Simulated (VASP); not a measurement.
Runs of VASP 6.6.1 on Rh. The structure is that of space group Fm-3m (No. 225), or close to it. The cells are those of the table. 

```tsv
cell	further INCAR settings	gap on the mesh (eV)	pressure (GPa)
a = 2.725, b = 2.725, c = 2.622 Å, angles 61.2, 61.2, 57.5°, 1 atom	ALGO = Fast; EDIFF = 1e-06; NBANDS = 14	none	(b)
a = 2.757, b = 2.757, c = 2.689 Å, angles 60.8, 60.8, 58.4°, 1 atom	ALGO = Fast; EDIFF = 1e-07; NBANDS = 14	none	-6.1
a = 2.723, b = 2.723, c = 2.689 Å, angles 60.4, 60.4, 59.2°, 1 atom	ALGO = Fast; EDIFF = 1e-06; NBANDS = 14	none	(a)
a = 2.790, b = 2.790, c = 2.824 Å, angles 59.6, 59.6, 60.8°, 1 atom	ALGO = Fast; EDIFF = 1e-06; NBANDS = 14	none	-19.8
a = 2.790, b = 2.790, c = 2.756 Å, angles 60.4, 60.4, 59.2°, 1 atom	ALGO = Fast; EDIFF = 1e-06; NBANDS = 14	none	-16.1
a = 2.723, b = 2.723, c = 2.756 Å, angles 59.6, 59.6, 60.8°, 1 atom	ALGO = Fast; EDIFF = 1e-06; NBANDS = 14	none	-6.6
```

Alike in all rows: task single point; level PBE; potentials or basis VASP PAW PBE potentials, release 64 (Rh_pv); no spin polarisation; k mesh 22 × 22 × 22; cutoff (eV) 520; smearing gaussian 0.15 eV.

Task: Fill in the values left out.

Result: (a) -0.7; (b) 7.2.

Caveats: the cell stands under tension (at least some runs); the stress differs along the axes, from -5 to 14 GPa (at least some runs); the stress differs along the axes, from -13 to -3 GPa (at least some runs); the stress differs along the axes, from -5 to 1 GPa (at least some runs); the stress differs along the axes, from -8 to -3 GPa (at least some runs).

A k mesh can miss the band edges, and the runs leave out spin-orbit coupling on Rh.

A gap of «none» marks levels without a gap at the run's occupations.

Time and hardware: 6 timed runs behind this (PBE single point) needed 50 to 56 s of wall time each (median 53 s), on one MPI rank of Intel Xeon 6975P-C (Granite Rapids). Launch command: `mpirun -np 1 vasp_std > vasp.out`. The hosts were shared with other jobs.
